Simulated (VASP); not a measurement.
Li4ZrO3, 8 atoms in the cell. The structure is trigonal, space group P3m1 (No. 156). Conventional cell: a = 3.184 Å, b = 3.184 Å, c = 11.589 Å, α = 90.00°, β = 90.00°, γ = 120.00°. Li (site symmetry 3m) has 1 O at 1.71 Å within 2.3 Å. Within 2.5 Å of Li (site symmetry 3m) lie 4 O at 1.90 to 2.02 Å and 3 Li at 2.37 Å. Li (site symmetry 3m) has 1 O at 1.71 Å within 2.3 Å. Li (site symmetry 3m) has 4 O at 1.91 to 2.00 Å and 3 Li at 2.37 Å within 2.5 Å. Within 2.9 Å of Zr (site symmetry 3m) lie 3 O at 2.21 Å and 1 Li at 2.85 Å. Within 2.3 Å of O (site symmetry 3m) lie 5 Li at 1.71 to 2.02 Å. O (site symmetry 3m) has 3 Zr at 2.21 Å and 3 Li at 2.46 Å within 2.9 Å. Within 2.3 Å of O (site symmetry 3m) lie 5 Li at 1.71 to 2.00 Å. The cell was generated, and may not be a known phase.

| Property | Result |
| --- | --- |
| Program | VASP 6.6.1 |
| Task | single point |
| Functional | PBE |
| Potentials or basis | VASP PAW PBE potentials, release 64 (Li_sv, Zr_sv, O) |
| Cutoff | 750 eV |
| k mesh | 4 × 4 × 1 |
| Occupations | gaussian, width 0.15 eV |
| Spin | no spin polarisation |
| Dipole correction | no |
| Further INCAR settings | ALGO = Normal; EDIFF = 1e-06; NBANDS = 31 |

Potentials or basis: VASP PAW PBE potentials, release 64 (Li_sv, Zr_sv, O).

Launch:

```bash
$ cat potpaw_PBE.64/Li_sv/POTCAR potpaw_PBE.64/Zr_sv/POTCAR potpaw_PBE.64/O/POTCAR > POTCAR
$ mpirun -np 1 vasp_std > vasp.out
```

Hardware: 1 thread of Intel Xeon 8481C (shared host).

Q: How long does it take, and how much memory?

A: It took 72 s on 1 thread of Intel Xeon 8481C, with other jobs on the host, peak memory 0.28 GiB. Counts: scf iterations 24, k points 4.
